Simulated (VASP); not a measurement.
# SnSe2 (Fm-3m) in VASP: further runs

Aim: see how the results for SnSe2 move with the level of theory and the settings. Levels: PBE, LDA. Tasks: single point.

Everything below comes from runs of VASP 6.6.1. Logs are shortened: lines on timing, memory, paths and dates and some standing lists are left out, and cuts for length are marked.

## (1) The cell of the first run

Symmetry: Fm-3m, No. 225, cubic system. Conventional cell: a = 6.814 Å, b = 6.814 Å, c = 6.814 Å, α = 90.00°, β = 90.00°, γ = 90.00°. Sn (site symmetry m-3m) has 8 Se at 2.95 Å within 3.9 Å. Se (site symmetry -43m) has 4 Sn at 2.95 Å and 6 Se at 3.41 Å within 3.9 Å.

## (2) Single point, PBE

INCAR reads:

```
SYSTEM = SnSe2
PREC = Accurate
ENCUT = 520
EDIFF = 1E-7
ISMEAR = -1
SIGMA = 0.02
LREAL = .False.
LASPH = .True.
NELM = 80
ALGO = Normal
ISIF = 2
LWAVE = .False.
LCHARG = .False.
GGA = PE
NBANDS = 20
```

KPOINTS reads:

```
regular mesh
0
Gamma
  4 4 4
  0 0 0
```

POSCAR reads:

```
SnSe2
1.0
    0.0000000000      3.4068553702      3.4068553702
    3.4068553702      0.0000000000      3.4068553702
    3.4068553702      3.4068553702      0.0000000000
Sn Se
1 2
Direct
    0.0000000000      0.0000000000      0.0000000000
    0.2500000000      0.2500000000      0.2500000000
    0.7500000000      0.7500000000      0.7500000000
```

Potentials or basis: VASP PAW PBE potentials, release 64 (Sn_d, Se).

Started as:

```console
$ cat potpaw_PBE.64/Sn_d/POTCAR potpaw_PBE.64/Se/POTCAR > POTCAR
$ mpirun -np 1 vasp_std > vasp.out
```

OUTCAR:

```text
SYSTEM = SnSe2
   PREC = Accurate
   ENCUT = 520
   EDIFF = 1E-7
   ISMEAR = -1
   LREAL = .False.
   LASPH = .True.
   NELM = 80
   ISIF = 2
   GGA = PE

 ion  position               nearest neighbor table
   1  0.000  0.000  0.000-   3 2.95   3 2.95   3 2.95   2 2.95   2 2.95   2 2.95   3 2.95   2 2.95

   2  0.250  0.250  0.250-   1 2.95   1 2.95   1 2.95   1 2.95
   3  0.750  0.750  0.750-   1 2.95   1 2.95   1 2.95   1 2.95

  LATTYP: Found a face centered cubic cell.
 ALAT       =     6.8137107404

  Lattice vectors:

 A1 = (   0.0000000000,   3.4068553702,   3.4068553702)
 A2 = (   3.4068553702,   0.0000000000,   3.4068553702)
 A3 = (   3.4068553702,   3.4068553702,   0.0000000000)

Analysis of symmetry for initial positions (statically):
=====================================================================
 Subroutine PRICEL returns:
 Original cell was already a primitive cell.

 Routine SETGRP: Setting up the symmetry group for a
 face centered cubic supercell.

 Subroutine GETGRP returns: Found 48 space group operations
 (whereof 48 operations were pure point group operations)
 out of a pool of 48 trial point group operations.

The static configuration has the point symmetry O_h .

Analysis of symmetry for dynamics (positions and initial velocities):
=====================================================================
 Subroutine PRICEL returns:
 Original cell was already a primitive cell.

 Routine SETGRP: Setting up the symmetry group for a
 face centered cubic supercell.

 Subroutine GETGRP returns: Found 48 space group operations
 (whereof 48 operations were pure point group operations)
 out of a pool of 48 trial point group operations.

The dynamic configuration has the point symmetry O_h .

 Subroutine INISYM returns: Found 48 space group operations
 (whereof 48 operations are pure point group operations),
 and found     1 'primitive' translations

----------------------------------------------------------------------------------------

                                     Primitive cell

  volume of cell :      79.0844

  direct lattice vectors                    reciprocal lattice vectors
     0.000000000  3.406855370  3.406855370    -0.146762908  0.146762908  0.146762908
     3.406855370  0.000000000  3.406855370     0.146762908 -0.146762908  0.146762908
     3.406855370  3.406855370  0.000000000     0.146762908  0.146762908 -0.146762908

  length of vectors
     4.818021070  4.818021070  4.818021070     0.254200813  0.254200813  0.254200813

  position of ions in fractional coordinates (direct lattice)
     0.000000000  0.000000000  0.000000000
     0.250000000  0.250000000  0.250000000
     0.750000000  0.750000000  0.750000000

  ion indices of the primitive-cell ions
   primitive index   ion index
                 1           1
                 2           2
                 3           3

----------------------------------------------------------------------------------------

 KPOINTS: regular mesh

Automatic generation of k-mesh.
 Grid dimensions read from file:
 generate k-points for:    4    4    4

 Generating k-lattice:

  Cartesian coordinates                     Fractional coordinates (reciprocal lattice)
    -0.036690727  0.036690727  0.036690727     0.250000000  0.000000000  0.000000000
     0.036690727 -0.036690727  0.036690727     0.000000000  0.250000000  0.000000000
     0.036690727  0.036690727 -0.036690727     0.000000000  0.000000000  0.250000000

  Length of vectors
     0.063550203  0.063550203  0.063550203

  Shift w.r.t. Gamma in fractional coordinates (k-lattice)
     0.000000000  0.000000000  0.000000000

 Subroutine IBZKPT returns following result:
 ===========================================

 Found      8 irreducible k-points:

 Following reciprocal coordinates:
            Coordinates               Weight
  0.000000  0.000000  0.000000      1.000000
  0.250000  0.000000  0.000000      8.000000
  0.500000  0.000000  0.000000      4.000000
  0.250000  0.250000  0.000000      6.000000
  0.500000  0.250000  0.000000     24.000000
 -0.250000  0.250000  0.000000     12.000000
  0.500000  0.500000  0.000000      3.000000
 -0.250000  0.500000  0.250000      6.000000
   k-points           NKPTS =      8   k-points in BZ     NKDIM =      8   number of bands    NBANDS=     20
   number of dos      NEDOS =    301   number of ions     NIONS =      3
   total plane-waves  NPLWV =  46656
   dimension x,y,z NGX =    36 NGY =   36 NGZ =   36
   dimension x,y,z NGXF=    72 NGYF=   72 NGZF=   72
   ions per type =               1   2
   NGX,Y,Z   is equivalent  to a cutoff of  12.42, 12.42, 12.42 a.u.
   NGXF,Y,Z  is equivalent  to a cutoff of  24.84, 24.84, 24.84 a.u.
 SYSTEM =  SnSe2
   PREC   = accura    normal or accurate (medium, high low for compatibility)
   ISTART =      0    job   : 0-new  1-cont  2-samecut
   ICHARG =      2    charge: 1-file 2-atom 10-const
   ISPIN  =      1    spin polarized calculation?
   LNONCOLLINEAR =      F non collinear calculations
   LSORBIT =      F    spin-orbit coupling
   LASPH  =      T    aspherical Exc in radial PAW
   ENCUT  =  520.0 eV  38.22 Ry    6.18 a.u.   8.96  8.96  8.96*2*pi/ulx,y,z
   NELM   =     80;   NELMIN=  2; NELMDL= -5     # of ELM steps
   EDIFF  = 0.1E-06   stopping-criterion for ELM
   LREAL  =      F    real-space projection
   EDIFFG = 0.1E-05   stopping-criterion for IOM
   NSW    =      0    number of steps for IOM
   IBRION =     -1    ionic relax: 0-MD 1-quasi-New 2-CG
   NFREE  =      0    steps in history (QN), initial steepest desc. (CG)
   ISIF   =      2    stress and relaxation
   ISYM   =      2    0-nonsym 1-usesym 2-fastsym
   POTIM  = 0.5000    time-step for ionic-motion
   TEBEG  =    0.0;   TEEND  =   0.0 temperature during run
   PSTRESS=    0.0 pullay stress
   NELECT =      26.0000    total number of electrons
   NUPDOWN=      -1.0000    fix difference up-down
   EMIN   =  10.00;   EMAX   =-10.00  energy-range for DOS
   EFERMI =   0.00;   METHOD = LEGACY
   ISMEAR =    -1;   SIGMA  =   0.02  broadening in eV -4-tet -1-fermi 0-gaus
   EFERMI_NEDOS =   21; number of points for ismear=-14 and -15
   IALGO  =     38    algorithm
   IMIX   =      4    mixing-type and parameters
     AMIX     =   0.40;   BMIX     =  1.00
     AMIX_MAG =   1.60;   BMIX_MAG =  1.00
  volume/ion in A,a.u.               =      26.36       177.90
  Fermi-wavevector in a.u.,A,eV,Ry     =   1.129888  2.135180 17.369851  1.276648
  Thomas-Fermi vector in A             =   2.266583
   LORBIT       =      0    0 simple, 1 ext, 2 COOP (PROOUT), +10 PAW based schemes
   GGA     = PE    functional components
   LHFCALC =     F    Hartree Fock is set to
   AEXX    =    0.0000 exact exchange contribution
   IVDW    =     0    specifies the selected vdW correction
   LEPSILON=     F    determine dielectric tensor
   LRPA    =     F    only Hartree local field effects (RPA)
 non-spin polarized calculation
  energy-cutoff  :      520.00
  volume of cell :       79.08
 maximum number of plane-waves:      2148
   NGX = 17   NGY = 17   NGZ = 17

 number of electron      26.0000002 magnetization

 Free energy of the ion-electron system (eV)
  ---------------------------------------------------
  ext. energy  EPLUGINS =         0.00000000
  ---------------------------------------------------
  free energy    TOTEN  =       -10.52260462 eV

  energy without entropy =      -10.50713834  energy(sigma->0) =      -10.51487148

 E-fermi :   4.5255     XC(G=0):  -9.4607

 val. band max:        4.5250869330   @ k =   0.5000   0.2500   0.0000
 cond. band min:       4.5330028817   @ k =  -0.2500   0.2500   0.0000
 fundamental gap:      0.0079159487
 Fermi energy:         4.5254741172

 k-point     1 :       0.0000    0.0000    0.0000
  band No.  band energies     occupation
      1     -16.8804      2.00000
      2     -16.8804      2.00000
      3     -16.8804      2.00000
      4     -16.8644      2.00000
      5     -16.8644      2.00000
      6      -9.5020      2.00000
[... 12 lines left out ...]
     19      10.5151      0.00000
     20      11.2244      0.00000

 k-point     2 :       0.2500    0.0000    0.0000
  band No.  band energies     occupation
      1     -16.8836      2.00000
      2     -16.8785      2.00000
      3     -16.8785      2.00000
      4     -16.8642      2.00000
      5     -16.8642      2.00000
      6      -9.1140      2.00000
[... 12 lines left out ...]
     19      11.8704      0.00000
     20      12.5493      0.00000

 k-point     3 :       0.5000    0.0000    0.0000
  band No.  band energies     occupation
      1     -16.8869      2.00000
      2     -16.8770      2.00000
      3     -16.8770      2.00000
      4     -16.8636      2.00000
      5     -16.8636      2.00000
      6      -8.1624      2.00000
[... 12 lines left out ...]
     19      12.3128      0.00000
     20      12.3128      0.00000

 k-point     4 :       0.2500    0.2500    0.0000
  band No.  band energies     occupation
      1     -16.8869      2.00000
      2     -16.8766      2.00000
      3     -16.8766      2.00000
      4     -16.8654      2.00000
      5     -16.8633      2.00000
      6      -9.0147      2.00000
[... 12 lines left out ...]
     19      12.4438      0.00000
     20      13.1588      0.00000

 k-point     5 :       0.5000    0.2500    0.0000
  band No.  band energies     occupation
      1     -16.8873      2.00000
      2     -16.8775      2.00000
      3     -16.8747      2.00000
      4     -16.8652      2.00000
      5     -16.8630      2.00000
      6      -8.3336      2.00000
[... 12 lines left out ...]
     19      12.7596      0.00000
     20      13.6761      0.00000

 k-point     6 :      -0.2500    0.2500    0.0000
  band No.  band energies     occupation
      1     -16.8833      2.00000
      2     -16.8802      2.00000
      3     -16.8764      2.00000
      4     -16.8643      2.00000
      5     -16.8640      2.00000
      6      -8.5480      2.00000
[... 12 lines left out ...]
     19      13.1622      0.00000
     20      13.7325      0.00000

 k-point     7 :       0.5000    0.5000    0.0000
  band No.  band energies     occupation
      1     -16.8933      2.00000
      2     -16.8726      2.00000
      3     -16.8726      2.00000
      4     -16.8664      2.00000
      5     -16.8621      2.00000
      6      -8.3403      2.00000
[... 12 lines left out ...]
     19      12.1785      0.00000
     20      13.1411      0.00000

 k-point     8 :      -0.2500    0.5000    0.2500
  band No.  band energies     occupation
      1     -16.8831      2.00000
      2     -16.8831      2.00000
      3     -16.8727      2.00000
      4     -16.8654      2.00000
      5     -16.8632      2.00000
      6      -7.9234      2.00000
[... 12 lines left out ...]
     19      13.4610      0.00000
     20      13.4610      0.00000

------------------------ aborting loop because EDIFF is reached ----------------------------------------

  FORCE on cell =-STRESS in cart. coord.  units (eV):
  Direction    XX          YY          ZZ          XY          YZ          ZX
  --------------------------------------------------------------------------------------
  -------------------------------------------------------------------------------------
  Total        0.8247715      0.8247715      0.8247715     -0.0000000     -0.0000000      0.0000000
  in kB       16.7091026     16.7091026     16.7091026     -0.0000000     -0.0000000      0.0000000
  external PRESSURE =      16.7091026 kB  Pullay stress =       0.0000000 kB

 VOLUME and BASIS-vectors are now :
 -----------------------------------------------------------------------------
  energy-cutoff  :      520.00
  volume of cell :       79.08
      direct lattice vectors                 reciprocal lattice vectors
     0.000000000  3.406855370  3.406855370    -0.146762908  0.146762908  0.146762908
     3.406855370  0.000000000  3.406855370     0.146762908 -0.146762908  0.146762908
     3.406855370  3.406855370  0.000000000     0.146762908  0.146762908 -0.146762908

 POSITION                                       TOTAL-FORCE (eV/Angst)
 -----------------------------------------------------------------------------------
      0.00000      0.00000      0.00000        -0.000000      0.000000      0.000000
      1.70343      1.70343      1.70343        -0.000000     -0.000000     -0.000000
      5.11028      5.11028      5.11028         0.000000      0.000000      0.000000
 -----------------------------------------------------------------------------------
    total drift:                               -0.000000      0.000000      0.000000

  FREE ENERGIE OF THE ION-ELECTRON SYSTEM (eV)
  ---------------------------------------------------
  free  energy   TOTEN  =       -10.5226046198 eV

  energy  without entropy=      -10.5071383358  energy(sigma->0) =      -10.51487148
```

Run time: 16 s. Hardware: 1 thread of AMD EPYC 7R13 (Zen 3), shared host; peak memory 0.17 GiB.

What came out:

* Free energy: -10.5226 eV
* Pressure: 1.7 GPa
* Band gap on the k mesh: zero (bands 13 and 14 overlap by 1.86 eV)

Caveat: the k points lie up to 0.40 Å⁻¹ apart, too coarse for converged energies and pressures of a metal; the structure was generated, so it needn't be the stable form of SnSe2; spin-orbit coupling is left out, which moves the levels of the heavy elements.

## (3) Single point, PBE

INCAR reads:

```
PREC = Accurate
ENCUT = 520
EDIFF = 1E-7
ISMEAR = -1
SIGMA = 0.02
LREAL = False
LASPH = True
NELM = 100
ALGO = Normal
ISIF = 2
LWAVE = False
LCHARG = True
GGA = PE
LELF = True
LVHAR = True
NBANDS = 20
```

KPOINTS reads:

```
regular mesh
0
Gamma
  4 4 4
```

POSCAR is that of step 2.

Potentials or basis: VASP PAW PBE potentials, release 64 (Sn_d, Se).

Started as:

```console
$ cat potpaw_PBE.64/Sn_d/POTCAR potpaw_PBE.64/Se/POTCAR > POTCAR
$ mpirun -np 1 vasp_std > vasp.out
```

It took 16 s on 1 thread of AMD EPYC 7R13 (Zen 3), shared host; peak memory 0.17 GiB.

The run converged. Its results:

```
Free energy            : -10.5226 eV
Pressure               : 1.7 GPa
Band gap on the k mesh : zero (bands 13 and 14 overlap by 1.86 eV)
```

Levels at points of the mesh, in eV from the Fermi level:
```csv
k point,band 9,band 10,band 11,band 12,band 13,band 14,band 15,band 16,band 17,band 18
"(0.00, 0.00, 0.00)",-2.83,-2.83,-2.83,-1.44,-1.44,-1.44,2.03,2.03,2.03,5.99
"(0.50, 0.00, 0.00)",-3.15,-3.15,-2.90,-2.04,-2.04,1.12,4.10,4.10,5.62,6.75
"(0.50, 0.50, 0.00)",-4.61,-4.61,-1.19,0.22,0.22,0.72,2.65,5.41,5.41,6.60
```

Caveat: the k points lie up to 0.40 Å⁻¹ apart, too coarse for converged energies and pressures of a metal; the structure was generated, so it needn't be the stable form of SnSe2; spin-orbit coupling is left out, which moves the levels of the heavy elements.

## (4) Single point, LDA

INCAR reads:

```
  ALGO = Normal
  EDIFF = 1E-6
  ENCUT = 520
  ISIF = 2
  ISMEAR = -1
  LASPH = True
  LCHARG = False
  LREAL = False
  LWAVE = False
  NBANDS = 20
  NELM = 100
  PREC = Accurate
  SIGMA = 0.02
```

KPOINTS reads:

```
k-points
0
Gamma
  4 4 4
```

POSCAR is that of step 3.

Potentials or basis: VASP PAW LDA potentials, release 64 (Sn_d, Se).

Started as:

```console
$ cat potpaw_LDA.64/Sn_d/POTCAR potpaw_LDA.64/Se/POTCAR > POTCAR
$ mpirun -np 1 vasp_std > vasp.out
```

OUTCAR:

```text
EDIFF = 1E-6
   ENCUT = 520
   ISIF = 2
   ISMEAR = -1
   LASPH = True
   LREAL = False
   NELM = 100
   PREC = Accurate

 ion  position               nearest neighbor table
   1  0.000  0.000  0.000-   3 2.95   3 2.95   3 2.95   2 2.95   2 2.95   2 2.95   3 2.95   2 2.95

   2  0.250  0.250  0.250-   1 2.95   1 2.95   1 2.95   1 2.95
   3  0.750  0.750  0.750-   1 2.95   1 2.95   1 2.95   1 2.95

  LATTYP: Found a face centered cubic cell.
 ALAT       =     6.8137107404

  Lattice vectors:

 A1 = (   0.0000000000,   3.4068553702,   3.4068553702)
[... 354 lines left out ...]
  FORCE on cell =-STRESS in cart. coord.  units (eV):
  Direction    XX          YY          ZZ          XY          YZ          ZX
  --------------------------------------------------------------------------------------
  -------------------------------------------------------------------------------------
  Total       -1.2015978     -1.2015978     -1.2015978      0.0000000      0.0000000      0.0000000
  in kB      -24.3432542    -24.3432542    -24.3432542      0.0000000      0.0000000      0.0000000
  external PRESSURE =     -24.3432542 kB  Pullay stress =       0.0000000 kB

 VOLUME and BASIS-vectors are now :
 -----------------------------------------------------------------------------
  energy-cutoff  :      520.00
  volume of cell :       79.08
      direct lattice vectors                 reciprocal lattice vectors
     0.000000000  3.406855370  3.406855370    -0.146762908  0.146762908  0.146762908
     3.406855370  0.000000000  3.406855370     0.146762908 -0.146762908  0.146762908
     3.406855370  3.406855370  0.000000000     0.146762908  0.146762908 -0.146762908

 POSITION                                       TOTAL-FORCE (eV/Angst)
 -----------------------------------------------------------------------------------
      0.00000      0.00000      0.00000        -0.000000     -0.000000     -0.000000
      1.70343      1.70343      1.70343         0.000000     -0.000000      0.000000
      5.11028      5.11028      5.11028        -0.000000      0.000000     -0.000000
 -----------------------------------------------------------------------------------
    total drift:                               -0.000000      0.000000      0.000000

  FREE ENERGIE OF THE ION-ELECTRON SYSTEM (eV)
  ---------------------------------------------------
  free  energy   TOTEN  =       -12.4749132453 eV

  energy  without entropy=      -12.4632630899  energy(sigma->0) =      -12.46908817
```

It took 9.9 s on 1 thread of AMD EPYC 7R13 (Zen 3), shared host; peak memory 0.14 GiB.

What came out:

```yaml
Free_energy: -12.4749 eV
Pressure: -2.4 GPa
Band_gap_on_the_k_mesh: zero (bands 13 and 14 overlap by 1.88 eV)
```

Caveat: the k points lie up to 0.40 Å⁻¹ apart, too coarse for converged energies and pressures of a metal; the structure was generated, so it needn't be the stable form of SnSe2; spin-orbit coupling is left out, which moves the levels of the heavy elements.

## (5) Single point, PBE

INCAR reads:

```
PREC = Accurate ; ENCUT = 520
EDIFF = 1E-6 ; ISMEAR = 1
SIGMA = 0.05 ; LREAL = F
LASPH = T ; NELM = 100
ALGO = Normal ; ISIF = 2
LWAVE = F ; LCHARG = F
GGA = PE ; NBANDS = 20
```

KPOINTS reads:

```
regular mesh
0
Gamma
  4 4 4
```

POSCAR is that of step 4.

Potentials or basis: VASP PAW PBE potentials, release 64 (Sn_d, Se).

Started as:

```console
$ cat potpaw_PBE.64/Sn_d/POTCAR potpaw_PBE.64/Se/POTCAR > POTCAR
$ mpirun -np 1 vasp_std > vasp.out
```

Wall time 14 s (1 thread of AMD EPYC 7R13 (Zen 3), shared host); peak memory 0.17 GiB.

It converged, with:

```yaml
Free_energy: -10.5150 eV
Pressure: 1.7 GPa
Band_gap_on_the_k_mesh: zero (bands 13 and 14 overlap by 1.86 eV)
```

Levels at points of the mesh, in eV from the Fermi level:
| k point | band 11 | band 12 | band 13 | band 14 | band 15 | band 16 |
| --- | --- | --- | --- | --- | --- | --- |
| (0.00, 0.00, 0.00) | -2.83 | -1.44 | -1.44 | -1.44 | 2.03 | 2.03 |
| (0.50, 0.00, 0.00) | -2.90 | -2.04 | -2.04 | 1.12 | 4.10 | 4.10 |
| (0.50, 0.50, 0.00) | -1.19 | 0.22 | 0.22 | 0.72 | 2.65 | 5.41 |

Caveat: the k points lie up to 0.40 Å⁻¹ apart, too coarse for converged energies and pressures of a metal; the structure was generated, so it needn't be the stable form of SnSe2; spin-orbit coupling is left out, which moves the levels of the heavy elements.

## (6) The runs side by side

| level | potentials or basis | smearing | gap on the mesh (eV) | pressure (GPa) |
| --- | --- | --- | --- | --- |
| PBE | VASP PAW PBE potentials, release 64 (Sn_d, Se) | fermi-dirac 0.02 eV | none | 1.7 |
| LDA | VASP PAW LDA potentials, release 64 (Sn_d, Se) | fermi-dirac 0.02 eV | none | -2.4 |
| PBE | VASP PAW PBE potentials, release 64 (Sn_d, Se) | methfessel-paxton 0.05 eV | none | 1.7 |

Alike in all rows: task single point; no spin polarisation; cell as given; k mesh 4 × 4 × 4; cutoff (eV) 520.

Caveats: all runs use coarse meshes; the structure was generated, so it needn't be the stable form of SnSe2; spin-orbit coupling is left out, which moves the levels of the heavy elements.

Absolute energies hang on the potentials; compare differences alone.

The gap in the log of VASP goes by the Fermi energy; the results here count the filled bands.